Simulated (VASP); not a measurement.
Set up this calculation in VASP 6.6.1, as the native input.

```yaml
Task: relaxation of cell and atoms
Functional: PBE
Potentials_or_basis: VASP PAW PBE potentials, release 64 (K_sv, I)
Cutoff: 500 eV
k_mesh: 6 × 6 × 6
Occupations: gaussian, width 0.02 eV
Spin: no spin polarisation
Dipole_correction: no
Further_INCAR_settings: ALGO = Normal; EDIFF = 1e-07; IBRION = 2; EDIFFG = -0.01; NSW = 80; ISIF = 3
```

The structure of KI lies in POSCAR:

```
KI
1.0
    0.0000000000      3.5664317646      3.5664317646
    3.5664317646      0.0000000000      3.5664317646
    3.5664317646      3.5664317646      0.0000000000
K I
1 1
Direct
    0.0000000000      0.0000000000      0.0000000000
    0.5000000000      0.5000000000      0.5000000000
```

These files were run (other wordings do the same):

INCAR

```
PREC     = Accurate       # precision mode
ENCUT    = 500            # plane-wave cutoff, eV
EDIFF    = 1E-7           # SCF threshold, eV
ISMEAR   = 0              # smearing method
SIGMA    = 0.02           # smearing width, eV
LREAL    = F              # projectors in reciprocal space
LASPH    = T              # aspherical terms in the spheres
NELM     = 120            # most SCF steps
ALGO     = Normal         # electronic algorithm
ISIF     = 3              # what is computed and relaxed
LWAVE    = F              # write WAVECAR
LCHARG   = F              # write CHGCAR
GGA      = PE             # functional
IBRION   = 2              # ionic algorithm
NSW      = 80             # ionic steps
EDIFFG   = -0.01          # ionic threshold
GGA_COMPAT= F            
NELMIN   = 4
```

KPOINTS

```
regular mesh
0
Gamma
  6 6 6
```

Potentials or basis: VASP PAW PBE potentials, release 64 (K_sv, I).

Command:

```sh
$ cat potpaw_PBE.64/K_sv/POTCAR potpaw_PBE.64/I/POTCAR > POTCAR
$ mpirun -np 1 vasp_std > vasp.out
```

It gave:

| Property | Result |
| --- | --- |
| Relaxed volume | 46.47 Å³/atom |
| Relaxed cell | a = 5.084 Å, b = 5.084 Å, c = 5.084 Å, α = 60.00°, β = 60.00°, γ = 60.00° |
| Space group after relaxing (to 0.05 Å) | Fm-3m (No. 225) |
| Energy gained by relaxing | 0.8 meV/atom |
| Ionic steps | 3 |
| Pressure after relaxing | 0.0 GPa |
| Band gap on the k mesh | 3.84 eV, direct |

Caveat: spin-orbit coupling is left out, which moves the levels of the heavy elements.

Run time: 48 s on 1 thread of Intel Xeon 6975P-C, on a shared host, peak memory 0.25 GiB.
